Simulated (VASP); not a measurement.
# LiF (I4/mmm) in VASP: G0W0 quasiparticle levels with PBE

Aim: the G0W0 quasiparticle levels of LiF with PBE.

Program: VASP 6.6.1. These are calculated values, not measurements. Logs are shortened: lines on timing, memory, paths and dates and some standing lists are left out, and cuts for length are marked.

## 1. The cell of the first run

It takes space group I4/mmm (No. 139, tetragonal). The conventional cell has a = 2.835 Å, b = 2.835 Å, c = 3.977 Å, α = 90.00°, β = 90.00°, γ = 90.00°. Within 2.6 Å of Li (site symmetry 4/mmm) lie 6 F at 1.99 to 2.00 Å. Within 2.6 Å of F (site symmetry 4/mmm) lie 6 Li at 1.99 to 2.00 Å.

## 2. G0W0 quasiparticle levels, PBE

Input file POSCAR:

```
LiF
1.0
    0.0000000000      2.0048460980      1.9885317940
    2.0048460980      0.0000000000      1.9885317940
    2.0048460980      2.0048460980      0.0000000000
Li F
1 1
Direct
    0.0000000000      0.0000000000      0.0000000000
    0.5000000000      0.5000000000      0.5000000000
```

Input file INCAR.step1:

```
  ALGO = Normal
  EDIFF = 1E-8
  ENCUT = 500
  GGA = PE
  ISMEAR = 0
  LASPH = True
  LCHARG = False
  LREAL = False
  LWAVE = True
  NELM = 100
  PREC = Accurate
  SIGMA = 0.01
```

Input file INCAR.step2:

```
  ALGO = Exact
  EDIFF = 1E-8
  ENCUT = 500
  GGA = PE
  ISMEAR = 0
  ISTART = 1
  LASPH = True
  LCHARG = False
  LOPTICS = True
  LREAL = False
  LWAVE = True
  NBANDS = 70
  NELM = 1
  PREC = Accurate
  SIGMA = 0.01
```

Input file INCAR.step3:

```
  ALGO = EVGW0
  EDIFF = 1E-8
  ENCUT = 500
  ENCUTGW = 150.0
  GGA = PE
  ISMEAR = 0
  ISTART = 1
  LASPH = True
  LCHARG = False
  LREAL = False
  LWAVE = False
  NBANDS = 70
  NBANDSGW = 12
  NELMGW = 1
  NOMEGA = 96
  OMEGAMAX = 20
  PREC = Accurate
  PRECFOCK = Fast
  SIGMA = 0.01
```

Input file KPOINTS:

```
k-points
0
Gamma
  6 6 6
```

Potentials or basis: VASP PAW PBE potentials, release 64 (Li_GW, F_GW).

On the command line:

```bash
$ cat potpaw_PBE.64/Li_GW/POTCAR potpaw_PBE.64/F_GW/POTCAR > POTCAR
$ cp INCAR.step1 INCAR
$ mpirun -np 1 vasp_std > vasp.out
$ cp INCAR.step2 INCAR
$ mpirun -np 1 vasp_std > vasp.out
$ cp INCAR.step3 INCAR
$ mpirun -np 1 vasp_std > vasp.out
```

OUTCAR:

```text
EDIFF = 1E-8
   ENCUT = 500
   ENCUTGW = 150.0
   GGA = PE
   ISMEAR = 0
   ISTART = 1
   LASPH = True
   LREAL = False
   NELMGW = 1
   PREC = Accurate
   PRECFOCK = Fast

 ion  position               nearest neighbor table
   1  0.000  0.000  0.000-   2 1.99   2 1.99   2 2.00   2 2.00   2 2.00   2 2.00
   2  0.500  0.500  0.500-   1 1.99   1 1.99   1 2.00   1 2.00   1 2.00   1 2.00

  LATTYP: Found a body centered tetragonal cell.
 ALAT       =     2.8352805423
 C/A-ratio  =     1.4027054920

  Lattice vectors:

 A1 = (   0.0000000000,  -2.0048460980,  -1.9885317940)
 A2 = (   0.0000000000,   2.0048460980,  -1.9885317940)
 A3 = (   2.0048460980,   0.0000000000,   1.9885317940)

Analysis of symmetry for initial positions (statically):
=====================================================================
 Subroutine PRICEL returns:
 Original cell was already a primitive cell.

 Routine SETGRP: Setting up the symmetry group for a
 body centered tetragonal supercell.

 Subroutine GETGRP returns: Found 16 space group operations
 (whereof 16 operations were pure point group operations)
 out of a pool of 16 trial point group operations.

The static configuration has the point symmetry D_4h.

Analysis of symmetry for dynamics (positions and initial velocities):
=====================================================================
 Subroutine PRICEL returns:
 Original cell was already a primitive cell.

 Routine SETGRP: Setting up the symmetry group for a
 body centered tetragonal supercell.

 Subroutine GETGRP returns: Found 16 space group operations
 (whereof 16 operations were pure point group operations)
 out of a pool of 16 trial point group operations.

The dynamic configuration has the point symmetry D_4h.

 Subroutine INISYM returns: Found 16 space group operations
 (whereof 16 operations are pure point group operations),
 and found     1 'primitive' translations

----------------------------------------------------------------------------------------

                                     Primitive cell

  volume of cell :      15.9854

  direct lattice vectors                    reciprocal lattice vectors
     0.000000000  2.004846098  1.988531794    -0.249395702  0.249395702  0.251441793
     2.004846098  0.000000000  1.988531794     0.249395702 -0.249395702  0.251441793
     2.004846098  2.004846098  0.000000000     0.249395702  0.249395702 -0.251441793

  length of vectors
     2.823768151  2.823768151  2.835280542     0.433150560  0.433150560  0.433150560

  position of ions in fractional coordinates (direct lattice)
     0.000000000  0.000000000  0.000000000
     0.500000000  0.500000000  0.500000000

  ion indices of the primitive-cell ions
   primitive index   ion index
                 1           1
                 2           2

----------------------------------------------------------------------------------------

 KPOINTS: k-points

Automatic generation of k-mesh.
 Grid dimensions read from file:
 generate k-points for:    6    6    6

 Generating k-lattice:

  Cartesian coordinates                     Fractional coordinates (reciprocal lattice)
    -0.041565950  0.041565950  0.041906966     0.166666667  0.000000000  0.000000000
     0.041565950 -0.041565950  0.041906966     0.000000000  0.166666667  0.000000000
     0.041565950  0.041565950 -0.041906966     0.000000000  0.000000000  0.166666667

  Length of vectors
     0.072191760  0.072191760  0.072191760

  Shift w.r.t. Gamma in fractional coordinates (k-lattice)
     0.000000000  0.000000000  0.000000000

 Subroutine IBZKPT returns following result:
 ===========================================

 Found     30 irreducible k-points:

 Following reciprocal coordinates:
            Coordinates               Weight
  0.000000  0.000000  0.000000      1.000000
  0.166667  0.000000  0.000000      8.000000
  0.333333 -0.000000  0.000000      8.000000
  0.500000  0.000000  0.000000      4.000000
  0.166667  0.166667  0.000000      2.000000
  0.333333  0.166667  0.000000      8.000000
[... 16 lines left out ...]
  0.333333  0.000000  0.333333      4.000000
  0.500000  0.000000  0.333333     16.000000
 [... further k-points ...]
   k-points           NKPTS =     30   k-points in BZ     NKDIM =    216   number of bands    NBANDS=     70
   number of dos      NEDOS =    301   number of ions     NIONS =      2
   total plane-waves  NPLWV =  13824
   dimension x,y,z NGX =    24 NGY =   24 NGZ =   24
   dimension x,y,z NGXF=    48 NGYF=   48 NGZF=   48
   ions per type =               1   1
   NGX,Y,Z   is equivalent  to a cutoff of  14.13, 14.13, 14.07 a.u.
   NGXF,Y,Z  is equivalent  to a cutoff of  28.26, 28.26, 28.14 a.u.
 SYSTEM =  unknown system
   PREC   = accura    normal or accurate (medium, high low for compatibility)
   ISTART =      1    job   : 0-new  1-cont  2-samecut
   ICHARG =      0    charge: 1-file 2-atom 10-const
   ISPIN  =      1    spin polarized calculation?
   LNONCOLLINEAR =      F non collinear calculations
   LSORBIT =      F    spin-orbit coupling
   LASPH  =      T    aspherical Exc in radial PAW
   ENCUT  =  500.0 eV  36.75 Ry    6.06 a.u.   5.15  5.15  5.17*2*pi/ulx,y,z
   NELM   =     60;   NELMIN=  2; NELMDL=  0     # of ELM steps
   EDIFF  = 0.1E-07   stopping-criterion for ELM
   LREAL  =      F    real-space projection
   EDIFFG = 0.1E-06   stopping-criterion for IOM
   NSW    =      0    number of steps for IOM
   IBRION =     -1    ionic relax: 0-MD 1-quasi-New 2-CG
   NFREE  =      0    steps in history (QN), initial steepest desc. (CG)
   ISIF   =      0    stress and relaxation
   ISYM   =      3    0-nonsym 1-usesym 2-fastsym
   POTIM  = 0.5000    time-step for ionic-motion
   TEBEG  =    0.0;   TEEND  =   0.0 temperature during run
   PSTRESS=    0.0 pullay stress
   NELECT =       8.0000    total number of electrons
   NUPDOWN=      -1.0000    fix difference up-down
   EMIN   =  10.00;   EMAX   =-10.00  energy-range for DOS
   EFERMI =   0.00;   METHOD = LEGACY
   ISMEAR =     0;   SIGMA  =   0.01  broadening in eV -4-tet -1-fermi 0-gaus
   EFERMI_NEDOS =   21; number of points for ismear=-14 and -15
   IALGO  =     38    algorithm
   IMIX   =      4    mixing-type and parameters
     AMIX     =   0.40;   BMIX     =  1.00
     AMIX_MAG =   1.60;   BMIX_MAG =  1.00
  volume/ion in A,a.u.               =       7.99        53.94
  Fermi-wavevector in a.u.,A,eV,Ry     =   1.299760  2.456191 22.985370  1.689377
  Thomas-Fermi vector in A             =   2.431003
   LORBIT       =      0    0 simple, 1 ext, 2 COOP (PROOUT), +10 PAW based schemes
   GGA     = PE    functional components
   LHFCALC =     T    Hartree Fock is set to
   PRECFOCK=fast      Normal, Fast or Accurate (Low or Medium for compatibility)
   ENCUT4O =  -1.0   cutoff for four orbital integrals eV
   NKREDX  =     1    reduce k-point grid by
   NKREDY  =     1    reduce k-point grid by
   NKREDZ  =     1    reduce k-point grid by
   AEXX    =    1.0000 exact exchange contribution
   HFSCREEN=    0.0000 screening length (either q_TF or 0.3 A-1)
   HFSCREENC=   0.0000 screening length for correlation (either q_TF or 0.3 A-1)
   ENCUTFOCK=  -1.0 apply spherical cutoff to Coloumb kernel
   IVDW    =     0    specifies the selected vdW correction
   LEPSILON=     F    determine dielectric tensor
   LRPA    =     F    only Hartree local field effects (RPA)
   LRPAFORCE           =     F    calculate RPA forces
   ENCUTGW             = 150.0    cutoff for response function in eV
   ENCUTGWSOFT         = 120.0    soft cutoff for Coulomb kernel in GW response function in eV
   ENCUTLF             =  -1.0    cutoff for local field effects
   NELMGW              =     1    number of iterations in solving QP/BSE equation
   NELMHF              =     1    number of iterations in the inner HF iteration
   NKREDLFX            =     1    NKREDLFY  =   1   NKREDLFZ  =   1
 non-spin polarized calculation
 Gauss-broadening in eV      SIGMA  =   0.01
  energy-cutoff  :      500.00
  volume of cell :       15.99
 maximum number of plane-waves:       419
 NGX is ok and might be reduce to    24
   NGX = 11   NGY = 11   NGZ = 11
 maximum number of plane-waves:        72
 NGX is ok and might be reduce to    14

 QP shifts <psi_nk| G(iteration)W_0 |psi_nk>: iteration 1
 for sc-GW calculations column KS-energies equals QP-energies in previous step
 and V_xc(KS)=  KS-energies - (<T + V_ion + V_H > + <T+V_H+V_ion>^1  + <V_x>^1)

 k-point   1 :       0.0000    0.0000    0.0000
  band No.  KS-energies  QP-energies   sigma(KS)   V_xc(KS)     V^pw_x(r,r')   Z            occupation Imag(sigma)

      1     -23.2079     -27.2956     -27.6260     -22.2995     -36.5092       0.7674       2.0000       0.9953
      2      -3.1344      -5.7829     -26.1490     -22.9078     -30.7183       0.8171       2.0000       0.0429
      3      -3.1138      -5.7687     -26.1570     -22.9231     -30.7237       0.8210       2.0000       0.0418
      4      -3.1138      -5.7687     -26.1570     -22.9231     -30.7237       0.8210       2.0000       0.0418
      5       6.1272       7.8206      -8.5584     -10.4685      -5.4922       0.8865       0.0000      -0.0468
      6      21.0483      23.5862      -5.4775      -8.4315      -1.5488       0.8592       0.0000      -0.0955
      7      21.0483      23.5862      -5.4775      -8.4315      -1.5488       0.8592       0.0000      -0.0955
      8      21.2418      23.8150      -5.5799      -8.5729      -1.6405       0.8597       0.0000      -0.0955
      9      21.4020      23.1356      -6.4751      -8.4664      -2.6542       0.8706       0.0000      -0.1134
     10      21.4020      23.1356      -6.4751      -8.4664      -2.6542       0.8706       0.0000      -0.1134
     11      21.4727      23.1918      -6.4507      -8.4281      -2.6239       0.8694       0.0000      -0.1169
     12      24.6108      25.4823      -5.6298      -6.6815      -1.0878       0.8286       0.0000      -0.4722

 k-point   2 :       0.1667    0.0000    0.0000
  band No.  KS-energies  QP-energies   sigma(KS)   V_xc(KS)     V^pw_x(r,r')   Z            occupation Imag(sigma)
[... 353 lines left out ...]
      1     -22.5079     -26.3835     -28.5565     -23.2113     -37.3242       0.7250       2.0000       0.8275
      2      -5.8277      -8.9298     -22.6809     -18.8241     -27.0223       0.8043       2.0000       0.0513
      3      -4.3527      -7.2487     -24.5874     -21.0215     -29.0659       0.8121       2.0000       0.0463
      4      -3.9607      -6.7808     -25.1512     -21.6865     -29.6758       0.8139       2.0000       0.0461
      5      11.0396      13.3901     -10.2013     -12.9257      -7.0753       0.8628       0.0000      -0.0456
      6      12.8927      14.9044      -7.9704     -10.2658      -4.6391       0.8764       0.0000      -0.0452
      7      15.2691      17.3483      -6.8464      -9.2226      -3.3139       0.8750       0.0000      -0.0470
      8      17.0813      19.6168      -7.4402     -10.3995      -3.7562       0.8568       0.0000      -0.0547
      9      19.2677      21.3876      -6.9050      -9.3951      -3.0079       0.8513       0.0000      -0.0766
     10      31.0347      33.8920      -8.0496     -11.0644      -3.5202       0.9477       0.0000      -0.9566
     11      33.0607      35.3725      -7.3082      -9.9240      -2.8468       0.8838       0.0000      -0.8179
     12      34.3533      36.6973      -6.1263      -8.8427      -1.7375       0.8629       0.0000      -0.7973

 [... further k-points ...]
```

Run time: 9.8 min. Hardware: 1 thread of Intel Xeon Platinum 8259CL at 2.50GHz (Skylake/Cascade Lake), shared host; peak memory 0.33 GiB.

What came out:

* Quasiparticle gap: 13.59 eV
* Least direct quasiparticle gap: 13.59 eV
* Band gap of the starting levels on the mesh: 9.24 eV
* Least direct gap of the starting levels on the mesh: 9.24 eV

Caveat: the k points lie up to 0.45 Å⁻¹ apart; bands, screening cutoff and mesh are small and nothing is extrapolated, so the quasiparticle values aren't converged.
